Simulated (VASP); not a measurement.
# InGaN (P-6m2) in VASP: a series of runs

The runs below take InGaN through single point, relaxation of cell and atoms, with PBE.

Program: VASP 6.6.1. These are calculated values, not measurements. Logs are shortened: lines on timing, memory, paths and dates and some standing lists are left out, and cuts for length are marked.

### Step 1. The cell of the first run

The structure is hexagonal, space group P-6m2 (No. 187). Conventional cell: a = 4.575 Å, b = 4.575 Å, c = 3.044 Å, α = 90.00°, β = 90.00°, γ = 120.00°. Within 3.5 Å of In (site symmetry -6m2) lie 3 Ga at 2.64 Å and 2 In at 3.04 Å and 6 N at 3.05 Å. Within 3.5 Å of Ga (site symmetry -6m2) lie 3 In at 2.64 Å and 2 Ga at 3.04 Å and 6 N at 3.05 Å. Within 4.0 Å of N (site symmetry -6m2) lie 2 N at 3.04 Å and 6 Ga at 3.05 Å and 6 In at 3.05 Å.

The cell was generated, and may not be a known phase.

### Step 2. Single point, PBE, collinear spin, ferromagnetic start

Contents of INCAR:

```
  ALGO = Normal
  EDIFF = 1E-7
  ENCUT = 520
  GGA = PE
  ISIF = 2
  ISMEAR = 0
  ISPIN = 2
  LASPH = True
  LCHARG = True
  LELF = True
  LORBIT = 11
  LREAL = False
  LVHAR = True
  LWAVE = False
  MAGMOM = 0 0 1
  NBANDS = 26
  NELM = 150
  PREC = Accurate
  SIGMA = 0.1
```

Contents of KPOINTS:

```
k-points
0
Gamma
  6 6 4
```

Contents of POSCAR:

```
InGaN
1.0
    4.5745314380     -0.0000000031      0.0000000000
   -2.2872657163      3.9616604373      0.0000000000
    0.0000000000      0.0000000000      3.0437097106
In Ga N
1 1 1
Direct
    0.3333333333      0.6666666667      0.5000000000
    0.0000000000      0.0000000000      0.5000000000
    0.6666666667      0.3333333333      0.0000000000
```

Potentials or basis: VASP PAW PBE potentials, release 64 (In_d, Ga_d, N).

Launch:

```console
$ cat potpaw_PBE.64/In_d/POTCAR potpaw_PBE.64/Ga_d/POTCAR potpaw_PBE.64/N/POTCAR > POTCAR
$ mpirun -np 1 vasp_std > vasp.out
```

OUTCAR:

```text
EDIFF = 1E-7
   ENCUT = 520
   GGA = PE
   ISIF = 2
   ISMEAR = 0
   ISPIN = 2
   LASPH = True
   LORBIT = 11
   LREAL = False
   NELM = 150
   PREC = Accurate

 ion  position               nearest neighbor table
   1  0.333  0.667  0.500-   2 2.64   2 2.64   2 2.64
   2  0.000  0.000  0.500-   1 2.64   1 2.64   1 2.64
   3  0.667  0.333  0.000-

  LATTYP: Found a hexagonal cell.
 ALAT       =     4.5745314380
 C/A-ratio  =     0.6653598848

  Lattice vectors:

 A1 = (   4.5745314380,  -0.0000000031,   0.0000000000)
 A2 = (  -2.2872657163,   3.9616604373,   0.0000000000)
 A3 = (   0.0000000000,   0.0000000000,   3.0437097106)

Analysis of symmetry for initial positions (statically):
=====================================================================
 Subroutine PRICEL returns:
 Original cell was already a primitive cell.

 Routine SETGRP: Setting up the symmetry group for a
 hexagonal supercell.

 Subroutine GETGRP returns: Found 12 space group operations
 (whereof 12 operations were pure point group operations)
 out of a pool of 24 trial point group operations.

The static configuration has the point symmetry D_3h.

Analysis of symmetry for dynamics (positions and initial velocities):
=====================================================================
 Subroutine PRICEL returns:
 Original cell was already a primitive cell.

 Routine SETGRP: Setting up the symmetry group for a
 hexagonal supercell.

 Subroutine GETGRP returns: Found 12 space group operations
 (whereof 12 operations were pure point group operations)
 out of a pool of 24 trial point group operations.

The dynamic configuration has the point symmetry D_3h.

Analysis of structural, dynamic, and magnetic symmetry:
=====================================================================
 Subroutine PRICEL returns:
 Original cell was already a primitive cell.

 Routine SETGRP: Setting up the symmetry group for a
 hexagonal supercell.

 Subroutine GETGRP returns: Found 12 space group operations
 (whereof 12 operations were pure point group operations)
 out of a pool of 24 trial point group operations.

The overall configuration has the point symmetry D_3h.

 Subroutine INISYM returns: Found 12 space group operations
 (whereof 12 operations are pure point group operations),
 and found     1 'primitive' translations

----------------------------------------------------------------------------------------

                                     Primitive cell

  volume of cell :      55.1604

  direct lattice vectors                    reciprocal lattice vectors
     4.574531438 -0.000000003  0.000000000     0.218601624  0.126209706  0.000000000
    -2.287265716  3.961660437  0.000000000     0.000000000  0.252419413  0.000000000
     0.000000000  0.000000000  3.043709711     0.000000000  0.000000000  0.328546443

  length of vectors
     4.574531438  4.574531438  3.043709711     0.252419413  0.252419413  0.328546443

  position of ions in fractional coordinates (direct lattice)
     0.333333333  0.666666667  0.500000000
     0.000000000  0.000000000  0.500000000
     0.666666667  0.333333333  0.000000000

  ion indices of the primitive-cell ions
   primitive index   ion index
                 1           1
                 2           2
                 3           3

----------------------------------------------------------------------------------------

 KPOINTS: k-points

Automatic generation of k-mesh.
 Grid dimensions read from file:
 generate k-points for:    6    6    4

 Generating k-lattice:

  Cartesian coordinates                     Fractional coordinates (reciprocal lattice)
     0.036433604  0.021034951  0.000000000     0.166666667  0.000000000  0.000000000
     0.000000000  0.042069902  0.000000000     0.000000000  0.166666667  0.000000000
     0.000000000  0.000000000  0.082136611     0.000000000  0.000000000  0.250000000

  Length of vectors
     0.042069902  0.042069902  0.082136611

  Shift w.r.t. Gamma in fractional coordinates (k-lattice)
     0.000000000  0.000000000  0.000000000

 Subroutine IBZKPT returns following result:
 ===========================================

 Found     21 irreducible k-points:

 Following reciprocal coordinates:
            Coordinates               Weight
  0.000000  0.000000  0.000000      1.000000
  0.166667 -0.000000  0.000000      6.000000
  0.333333  0.000000  0.000000      6.000000
  0.500000 -0.000000  0.000000      3.000000
  0.166667  0.166667  0.000000      6.000000
  0.333333  0.166667  0.000000     12.000000
[... 13 lines left out ...]
  0.333333  0.166667  0.500000     12.000000
  0.333333  0.333333  0.500000      2.000000
   k-points           NKPTS =     21   k-points in BZ     NKDIM =     21   number of bands    NBANDS=     26
   number of dos      NEDOS =    301   number of ions     NIONS =      3
   total plane-waves  NPLWV =  31104
   dimension x,y,z NGX =    36 NGY =   36 NGZ =   24
   dimension x,y,z NGXF=    72 NGYF=   72 NGZF=   48
   ions per type =               1   1   1
   NGX,Y,Z   is equivalent  to a cutoff of  13.08, 13.08, 13.11 a.u.
   NGXF,Y,Z  is equivalent  to a cutoff of  26.17, 26.17, 26.22 a.u.
 SYSTEM =  unknown system
   PREC   = accura    normal or accurate (medium, high low for compatibility)
   ISTART =      0    job   : 0-new  1-cont  2-samecut
   ICHARG =      2    charge: 1-file 2-atom 10-const
   ISPIN  =      2    spin polarized calculation?
   LNONCOLLINEAR =      F non collinear calculations
   LSORBIT =      F    spin-orbit coupling
   LASPH  =      T    aspherical Exc in radial PAW
   ENCUT  =  520.0 eV  38.22 Ry    6.18 a.u.   8.51  8.51  5.66*2*pi/ulx,y,z
   NELM   =    150;   NELMIN=  2; NELMDL= -5     # of ELM steps
   EDIFF  = 0.1E-06   stopping-criterion for ELM
   LREAL  =      F    real-space projection
   EDIFFG = 0.1E-05   stopping-criterion for IOM
   NSW    =      0    number of steps for IOM
   IBRION =     -1    ionic relax: 0-MD 1-quasi-New 2-CG
   NFREE  =      0    steps in history (QN), initial steepest desc. (CG)
   ISIF   =      2    stress and relaxation
   ISYM   =      2    0-nonsym 1-usesym 2-fastsym
   POTIM  = 0.5000    time-step for ionic-motion
   TEBEG  =    0.0;   TEEND  =   0.0 temperature during run
   PSTRESS=    0.0 pullay stress
   NELECT =      31.0000    total number of electrons
   NUPDOWN=      -1.0000    fix difference up-down
   EMIN   =  10.00;   EMAX   =-10.00  energy-range for DOS
   EFERMI =   0.00;   METHOD = LEGACY
   ISMEAR =     0;   SIGMA  =   0.10  broadening in eV -4-tet -1-fermi 0-gaus
   EFERMI_NEDOS =   21; number of points for ismear=-14 and -15
   IALGO  =     38    algorithm
   IMIX   =      4    mixing-type and parameters
     AMIX     =   0.40;   BMIX     =  1.00
     AMIX_MAG =   1.60;   BMIX_MAG =  1.00
  volume/ion in A,a.u.               =      18.39       124.08
  Fermi-wavevector in a.u.,A,eV,Ry     =   1.350993  2.553006 24.833102  1.825182
  Thomas-Fermi vector in A             =   2.478451
   LORBIT       =     11    0 simple, 1 ext, 2 COOP (PROOUT), +10 PAW based schemes
   GGA     = PE    functional components
   LHFCALC =     F    Hartree Fock is set to
   AEXX    =    0.0000 exact exchange contribution
   IVDW    =     0    specifies the selected vdW correction
   LEPSILON=     F    determine dielectric tensor
   LRPA    =     F    only Hartree local field effects (RPA)
 spin polarized calculation
 Gauss-broadening in eV      SIGMA  =   0.10
  energy-cutoff  :      520.00
  volume of cell :       55.16
 maximum number of plane-waves:      1512
 NGX is ok and might be reduce to    36

 number of electron      30.9999990 magnetization       1.0548782

 Free energy of the ion-electron system (eV)
  ---------------------------------------------------
  ext. energy  EPLUGINS =         0.00000000
  ---------------------------------------------------
  free energy    TOTEN  =        -9.52716726 eV

  energy without entropy =       -9.52130380  energy(sigma->0) =       -9.52423553

 E-fermi :   5.6050     XC(G=0): -10.5519

 val. band max:        5.5178920855   @ k =   0.3333   0.1667   0.2500
 cond. band min:       5.6105309271   @ k =   0.5000  -0.0000   0.5000
 fundamental gap:      0.0926388416
 Fermi energy:         5.6050219690

 spin component 1

 k-point     1 :       0.0000    0.0000    0.0000
  band No.  band energies     occupation
      1      -9.7734      1.00000
      2      -9.5991      1.00000
      3      -9.5991      1.00000
      4      -9.5176      1.00000
      5      -9.5176      1.00000
      6      -9.3691      1.00000
[... 18 lines left out ...]
     25      21.4401      0.00000
     26      21.4401      0.00000
[... 556 lines left out ...]
      3      -9.6213      1.00000
      4      -9.5805      1.00000
      5      -9.5759      1.00000
      6      -9.2103      1.00000
[... 18 lines left out ...]
     25      18.6489      0.00000
     26      20.5618      0.00000
 Fermi energy:         5.6050219690

 spin component 2

 k-point     1 :       0.0000    0.0000    0.0000
  band No.  band energies     occupation
      1      -9.7729      1.00000
      2      -9.6017      1.00000
      3      -9.6017      1.00000
      4      -9.5180      1.00000
      5      -9.5180      1.00000
      6      -9.3673      1.00000
[... 18 lines left out ...]
     25      21.3534      0.00000
     26      21.3534      0.00000
[... 557 lines left out ...]
      4      -9.5822      1.00000
      5      -9.5771      1.00000
      6      -9.2084      1.00000
[... 18 lines left out ...]
     25      18.9027      0.00000
     26      20.5325      0.00000

------------------------ aborting loop because EDIFF is reached ----------------------------------------

  FORCE on cell =-STRESS in cart. coord.  units (eV):
  Direction    XX          YY          ZZ          XY          YZ          ZX
  --------------------------------------------------------------------------------------
  -------------------------------------------------------------------------------------
  Total        0.1494056      0.1494056     -0.0680927      0.0000000     -0.0000000      0.0000000
  in kB        4.3396080      4.3396080     -1.9778080      0.0000000     -0.0000000      0.0000000
  external PRESSURE =       2.2338026 kB  Pullay stress =       0.0000000 kB

 VOLUME and BASIS-vectors are now :
 -----------------------------------------------------------------------------
  energy-cutoff  :      520.00
  volume of cell :       55.16
      direct lattice vectors                 reciprocal lattice vectors
     4.574531438 -0.000000003  0.000000000     0.218601624  0.126209706  0.000000000
    -2.287265716  3.961660437  0.000000000     0.000000000  0.252419413  0.000000000
     0.000000000  0.000000000  3.043709711     0.000000000  0.000000000  0.328546443

 POSITION                                       TOTAL-FORCE (eV/Angst)
 -----------------------------------------------------------------------------------
      0.00000      2.64111      1.52185         0.000000     -0.000000      0.000000
      0.00000      0.00000      1.52185        -0.000000      0.000000      0.000000
      2.28727      1.32055      0.00000         0.000000      0.000000      0.000000
 -----------------------------------------------------------------------------------
    total drift:                                0.000003     -0.000002     -0.000000

  FREE ENERGIE OF THE ION-ELECTRON SYSTEM (eV)
  ---------------------------------------------------
  free  energy   TOTEN  =        -9.5271672598 eV

  energy  without entropy=       -9.5213037995  energy(sigma->0) =       -9.52423553

 total charge

# of ion       s       p       d       tot
------------------------------------------
    1        1.000   0.521   9.872  11.393
    2        1.088   0.484   9.954  11.525
    3        1.347   2.009   0.000   3.356
--------------------------------------------------
tot          3.435   3.014  19.825  26.274

 magnetization (x)

# of ion       s       p       d       tot
------------------------------------------
    1        0.042  -0.056   0.001  -0.013
    2        0.029  -0.055   0.001  -0.025
    3        0.018   0.812   0.000   0.831
--------------------------------------------------
tot          0.089   0.702   0.002   0.793
```

Wall time 47 s (1 thread of AMD EPYC 9R45 (Zen 5), shared host); peak memory 0.19 GiB.

Results:

```
Free energy                                           : -9.5272 eV
Pressure                                              : 0.2 GPa
Net moment                                            : 1.05 μB per cell
Site moments                                          : In -0.01; Ga -0.03; N +0.83 μB
Valence electrons inside the program's atomic spheres : In 11.39; Ga 11.53; N 3.36
```

Caveat: the k points lie up to 0.52 Å⁻¹ apart; spin-orbit coupling is left out, which moves the levels of the heavy elements.

(Continued in part 2 of 4.)
